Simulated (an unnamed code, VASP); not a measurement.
**One calculation of MgZnO4, two programs**

```
CELL_PARAMETERS angstrom
3.42142 -3.23762 0.00000
3.42142 3.23762 0.00000
0.00000 0.00000 3.17605
ATOMIC_POSITIONS crystal
Mg 0.50000 0.50000 0.50000
Zn 0.00000 0.00000 0.00000
O 0.29705 0.70295 0.00000
O 0.70295 0.29705 0.00000
O 0.19835 0.19835 0.50000
O 0.80165 0.80165 0.50000
```

Change from the starting cell: species swapped into the TaCrO4 type (Cmmm, No. 65).

Alike in both runs: functional PBE; k mesh 4 × 4 × 6; occupations gaussian, width 0.1 eV; collinear spin.

The unnamed code relaxed the structure, and its values are those at the end. VASP's run is a single point on that final structure, the one shown.

```csv
,VASP,unnamed code
version,VASP 6.6.1,unnamed code
potentials or method,"VASP PAW PBE potentials, release 64 (Mg, Zn, O)","scalar-relativistic, plane waves, PAW"
plane-wave cutoff (eV),800,420
valence electrons in the cell,38,46
```

|  | VASP | unnamed code | unnamed code less VASP |
| --- | --- | --- | --- |
| gap on the k mesh at the Fermi level (eV) | none | none | - |
| pressure (GPa) | 0.2 | 0.0 | -0.25 |
| rms of the force components (eV/Å) | 0.046 | 0.004 | -0.0423 |
| net moment per atom (μB) | 0.67 | 0.67 | 0.000 |
| size of the moment on the site where the two differ most (μB) | 0.86 | 0.93 | +0.072 |

Site moments also hang on the region over which each program counts them. A gap of «none» marks a metal or a gap that the smearing closes. VASP's potentials hold 38 valence electrons a cell and the unnamed code's 46, so a difference there can come from the potentials and not from the codes.

How long it took:

- unnamed code: 66 s of wall time on 1 thread of an Intel Xeon Platinum 8488C (Sapphire Rapids), started by `dft run input.yaml --threads 1 --pin off --max-ram 2560MiB --backend cpu --events-out ev --progress --plain --runs-dir out`.

Each time is that of a single run on a host shared with other jobs, which can slow it. The unnamed code's time covers its whole relaxation, of 8 steps. The unnamed code was a development build. These times show the scale of the cost.
